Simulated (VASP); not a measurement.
# Sn4C (P6/mmm) in VASP: single point with PBE

Aim: the single point of Sn4C with PBE.

Everything below comes from runs of VASP 6.6.1. Logs are shortened: lines on timing, memory, paths and dates and some standing lists are left out, and cuts for length are marked.

## Step 1: The cell of the first run

The structure is hexagonal, space group P6/mmm (No. 191). The conventional cell has a = 5.012 Å, b = 5.012 Å, c = 6.264 Å, α = 90.00°, β = 90.00°, γ = 120.00°. Within 3.8 Å of Sn (site symmetry 3m) lie 5 Sn at 2.89 to 3.28 Å and 3 C at 3.26 Å. Within 4.3 Å of C (site symmetry 6/mmm) lie 12 Sn at 3.26 Å.

The cell was generated, and may not be a known phase.

## Step 2: Single point, PBE

File INCAR:

```
SYSTEM = Sn4C
ALGO     = Normal         ! electronic algorithm
EDIFF    = 1E-6           ! SCF threshold, eV
ENCUT    = 600            ! plane-wave cutoff, eV
GGA      = PE             ! functional
GGA_COMPAT= .False.      
ISIF     = 2              ! what is computed and relaxed
ISMEAR   = 0              ! smearing method
LASPH    = .True.         ! aspherical terms in the spheres
LCHARG   = .False.        ! write CHGCAR
LREAL    = .False.        ! projectors in reciprocal space
LWAVE    = .False.        ! write WAVECAR
NBANDS   = 38             ! bands
NELM     = 120            ! most SCF steps
PREC     = Accurate       ! precision mode
SIGMA    = 0.2            ! smearing width, eV
```

File KPOINTS:

```
k-points
0
Gamma
  4 4 3
  0 0 0
```

File POSCAR:

```
Sn4C
1.0
    5.0123123223      0.0000000000      0.0000000000
   -2.5061561611      4.3407898028      0.0000000000
    0.0000000000      0.0000000000      6.2637440849
Sn C
4 1
Direct
    0.3333333333      0.6666666667      0.7619153845
    0.3333333333      0.6666666667      0.2380846155
    0.6666666667      0.3333333333      0.2380846155
    0.6666666667      0.3333333333      0.7619153845
    0.0000000000      0.0000000000      0.0000000000
```

Potentials or basis: VASP PAW PBE potentials, release 64 (Sn_d, C).

Launch:

```sh
> cat potpaw_PBE.64/Sn_d/POTCAR potpaw_PBE.64/C/POTCAR > POTCAR
> mpirun -np 1 vasp_std > vasp.out
```

OUTCAR:

```text
SYSTEM = Sn4C
   EDIFF = 1E-6
   ENCUT = 600
   GGA = PE
   ISIF = 2
   ISMEAR = 0
   LASPH = .True.
   LREAL = .False.
   NELM = 120
   PREC = Accurate

 ion  position               nearest neighbor table
   1  0.333  0.667  0.762-   4 2.89   4 2.89   4 2.89   2 2.98   2 3.28
   2  0.333  0.667  0.238-   3 2.89   3 2.89   3 2.89   1 2.98   1 3.28
   3  0.667  0.333  0.238-   2 2.89   2 2.89   2 2.89   4 2.98   4 3.28
   4  0.667  0.333  0.762-   1 2.89   1 2.89   1 2.89   3 2.98   3 3.28
   5  0.000  0.000  0.000-

  LATTYP: Found a hexagonal cell.
 ALAT       =     5.0123123223
 C/A-ratio  =     1.2496715452

  Lattice vectors:

 A1 = (   5.0123123223,   0.0000000000,   0.0000000000)
 A2 = (  -2.5061561611,   4.3407898028,   0.0000000000)
 A3 = (   0.0000000000,   0.0000000000,   6.2637440849)

Analysis of symmetry for initial positions (statically):
=====================================================================
 Subroutine PRICEL returns:
 Original cell was already a primitive cell.

 Routine SETGRP: Setting up the symmetry group for a
 hexagonal supercell.

 Subroutine GETGRP returns: Found 24 space group operations
 (whereof 24 operations were pure point group operations)
 out of a pool of 24 trial point group operations.

The static configuration has the point symmetry D_6h.

Analysis of symmetry for dynamics (positions and initial velocities):
=====================================================================
 Subroutine PRICEL returns:
 Original cell was already a primitive cell.

 Routine SETGRP: Setting up the symmetry group for a
 hexagonal supercell.

 Subroutine GETGRP returns: Found 24 space group operations
 (whereof 24 operations were pure point group operations)
 out of a pool of 24 trial point group operations.

The dynamic configuration has the point symmetry D_6h.

 Subroutine INISYM returns: Found 24 space group operations
 (whereof 24 operations are pure point group operations),
 and found     1 'primitive' translations

----------------------------------------------------------------------------------------

                                     Primitive cell

  volume of cell :     136.2827

[... 65 lines left out ...]
   NGX,Y,Z   is equivalent  to a cutoff of  13.27, 13.27, 13.27 a.u.
   NGXF,Y,Z  is equivalent  to a cutoff of  26.53, 26.53, 26.54 a.u.
 SYSTEM =  Sn4C
   PREC   = accura    normal or accurate (medium, high low for compatibility)
   ISTART =      0    job   : 0-new  1-cont  2-samecut
   ICHARG =      2    charge: 1-file 2-atom 10-const
   ISPIN  =      1    spin polarized calculation?
   LNONCOLLINEAR =      F non collinear calculations
   LSORBIT =      F    spin-orbit coupling
   LASPH  =      T    aspherical Exc in radial PAW
   ENCUT  =  600.0 eV  44.10 Ry    6.64 a.u.  10.01 10.01 12.51*2*pi/ulx,y,z
   NELM   =    120;   NELMIN=  2; NELMDL= -5     # of ELM steps
   EDIFF  = 0.1E-05   stopping-criterion for ELM
   LREAL  =      F    real-space projection
[... 7 lines left out ...]
   TEBEG  =    0.0;   TEEND  =   0.0 temperature during run
   PSTRESS=    0.0 pullay stress
   NELECT =      60.0000    total number of electrons
   NUPDOWN=      -1.0000    fix difference up-down
   EMIN   =  10.00;   EMAX   =-10.00  energy-range for DOS
   EFERMI =   0.00;   METHOD = LEGACY
   ISMEAR =     0;   SIGMA  =   0.20  broadening in eV -4-tet -1-fermi 0-gaus
   EFERMI_NEDOS =   21; number of points for ismear=-14 and -15
   IALGO  =     38    algorithm
   IMIX   =      4    mixing-type and parameters
     AMIX     =   0.40;   BMIX     =  1.00
     AMIX_MAG =   1.60;   BMIX_MAG =  1.00
  volume/ion in A,a.u.               =      27.26       183.94
  Fermi-wavevector in a.u.,A,eV,Ry     =   1.245408  2.353480 21.103192  1.551041
  Thomas-Fermi vector in A             =   2.379631
   LORBIT       =      0    0 simple, 1 ext, 2 COOP (PROOUT), +10 PAW based schemes
   GGA     = PE    functional components
   LHFCALC =     F    Hartree Fock is set to
   AEXX    =    0.0000 exact exchange contribution
   IVDW    =     0    specifies the selected vdW correction
   LEPSILON=     F    determine dielectric tensor
   LRPA    =     F    only Hartree local field effects (RPA)
 non-spin polarized calculation
 Gauss-broadening in eV      SIGMA  =   0.20
  energy-cutoff  :      600.00
  volume of cell :      136.28
 maximum number of plane-waves:      4576
   NGX = 21   NGY = 21   NGZ = 25

 number of electron      59.9999999 magnetization

 Free energy of the ion-electron system (eV)
  ---------------------------------------------------
  ext. energy  EPLUGINS =         0.00000000
  ---------------------------------------------------
  free energy    TOTEN  =       -18.57124891 eV

  energy without entropy =      -18.52021959  energy(sigma->0) =      -18.54573425

 E-fermi :   5.8960     XC(G=0):  -9.5473

 val. band max:        5.8900456615   @ k =   0.2500   0.0000   0.0000
 cond. band min:       5.9533338128   @ k =   0.0000   0.0000   0.3333
 fundamental gap:      0.0632881513
 Fermi energy:         5.8960325968

 k-point     1 :       0.0000    0.0000    0.0000
  band No.  band energies     occupation
      1     -15.7325      2.00000
      2     -15.5667      2.00000
      3     -15.5667      2.00000
      4     -15.5419      2.00000
      5     -15.5419      2.00000
      6     -15.5305      2.00000
[... 317 lines left out ...]
     37      10.4887      0.00000
     38      10.6045      0.00000

------------------------ aborting loop because EDIFF is reached ----------------------------------------

  FORCE on cell =-STRESS in cart. coord.  units (eV):
  Direction    XX          YY          ZZ          XY          YZ          ZX
  --------------------------------------------------------------------------------------
  -------------------------------------------------------------------------------------
  Total       -0.0928104     -0.0928104      0.0409469     -0.0000000      0.0000000     -0.0000000
  in kB       -1.0911045     -1.0911045      0.4813834     -0.0000000      0.0000000     -0.0000000
  external PRESSURE =      -0.5669419 kB  Pullay stress =       0.0000000 kB

 VOLUME and BASIS-vectors are now :
 -----------------------------------------------------------------------------
  energy-cutoff  :      600.00
  volume of cell :      136.28
      direct lattice vectors                 reciprocal lattice vectors
     5.012312322  0.000000000  0.000000000     0.199508717  0.115186411  0.000000000
    -2.506156161  4.340789803  0.000000000     0.000000000  0.230372823  0.000000000
     0.000000000  0.000000000  6.263744085     0.000000000  0.000000000  0.159648923

 POSITION                                       TOTAL-FORCE (eV/Angst)
 -----------------------------------------------------------------------------------
     -0.00000      2.89386      4.77244        -0.000000     -0.000000     -0.011083
     -0.00000      2.89386      1.49130         0.000000     -0.000000      0.011083
      2.50616      1.44693      1.49130        -0.000000      0.000000      0.011083
      2.50616      1.44693      4.77244         0.000000      0.000000     -0.011083
      0.00000      0.00000      0.00000         0.000000     -0.000000     -0.000000
 -----------------------------------------------------------------------------------
    total drift:                                0.000000     -0.000000     -0.000000

  FREE ENERGIE OF THE ION-ELECTRON SYSTEM (eV)
  ---------------------------------------------------
  free  energy   TOTEN  =       -18.5712489082 eV

  energy  without entropy=      -18.5202195883  energy(sigma->0) =      -18.54573425
```

stdout:

```text
POSCAR found type information on POSCAR SnC
 POSCAR found :  2 types and       5 ions
 scaLAPACK will be used
 LDA part: xc-table for (Slater+PW92), standard interpolation
 POSCAR, INCAR and KPOINTS ok, starting setup
 FFT: planning ... GRIDC
 FFT: planning ... GRID_SOFT
 FFT: planning ... GRID
 WAVECAR not read
 entering main loop
```

It took 57 s on 1 thread of Intel Xeon (Emerald Rapids), shared host; peak memory 0.27 GiB.

What came out:

```yaml
Free_energy: -18.5712 eV
Pressure: -0.1 GPa
Largest_force: 0.011 eV/Å
Band_gap_on_the_k_mesh: zero (bands 30 and 31 overlap by 0.82 eV)
```

Forces in eV/Å, atoms in the order of the input:
```
Sn   0.000  0.000 -0.011
Sn   0.000  0.000  0.011
Sn   0.000  0.000  0.011
Sn   0.000  0.000 -0.011
C    0.000  0.000  0.000
```

Stress tensor (GPa, compression positive):
```
-0.11  0.00  0.00
 0.00 -0.11  0.00
 0.00  0.00  0.05
```

Caveat: the k points lie up to 0.36 Å⁻¹ apart, too coarse for converged energies and pressures of a metal; spin-orbit coupling is left out, which moves the levels of the heavy elements.

The gap in the log of VASP goes by the Fermi energy; the results here count the filled bands.